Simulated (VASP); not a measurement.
Set up this calculation in VASP 6.6.1, as the native input.

| Property | Result |
| --- | --- |
| Task | relaxation of cell and atoms |
| Functional | PBE |
| Potentials or basis | VASP PAW PBE potentials, release 64 (Re, W_sv) |
| Cutoff | 600 eV |
| k mesh | 4 × 6 × 4 |
| Occupations | gaussian, width 0.1 eV |
| Spin | no spin polarisation |
| Dipole correction | no |
| Further INCAR settings | ALGO = Normal; EDIFF = 1e-07; IBRION = 2; EDIFFG = -0.04; NSW = 90; ISIF = 3 |

The structure of ReW lies in POSCAR:

```
ReW
1.0
    4.4848992912      0.0000000000      0.0000000000
    0.0000000000      2.9679480603      0.0000000000
    0.0000000000      0.0000000000      4.5791198645
Re W
2 2
Direct
    0.7500000000      0.0000000000      0.6870000000
    0.2500000000      0.0000000000      0.3130000000
    0.7500000000      0.5000000000      0.1880000000
    0.2500000000      0.5000000000      0.8120000000
```

The input as run:

INCAR

```
  PREC = Accurate
  ENCUT = 600
  EDIFF = 1E-7
  ISMEAR = 0
  SIGMA = 0.1
  LREAL = F
  LASPH = T
  NELM = 100
  ALGO = Normal
  ISIF = 3
  LWAVE = F
  LCHARG = F
  GGA = PE
  IBRION = 2
  NSW = 90
  EDIFFG = -0.04
```

KPOINTS

```
Automatic mesh
0
Gamma
  4 6 4
```

Potentials or basis: VASP PAW PBE potentials, release 64 (Re, W_sv).

Launch:

```bash
$ cat potpaw_PBE.64/Re/POTCAR potpaw_PBE.64/W_sv/POTCAR > POTCAR
$ mpirun -np 1 vasp_std > vasp.out
```

Results of the run:

The relaxed volume is 15.58 Å³/atom, the relaxed cell is a = 4.452 Å, b = 3.144 Å, c = 4.451 Å, α = 90.00°, β = 90.00°, γ = 90.00° and the space group after relaxing (to 0.1 Å) is Pm-3m (No. 221). The energy gained by relaxing is 170.2 meV/atom, the ionic steps are 21 and the pressure after relaxing is -0.2 GPa. The largest force after relaxing is 0.016 eV/Å.

Caveat: the highest band is partly filled, so the run has too few bands.

It took 33 min on 1 thread of Intel Xeon 8259CL, with other jobs on the host, peak memory 0.21 GiB.
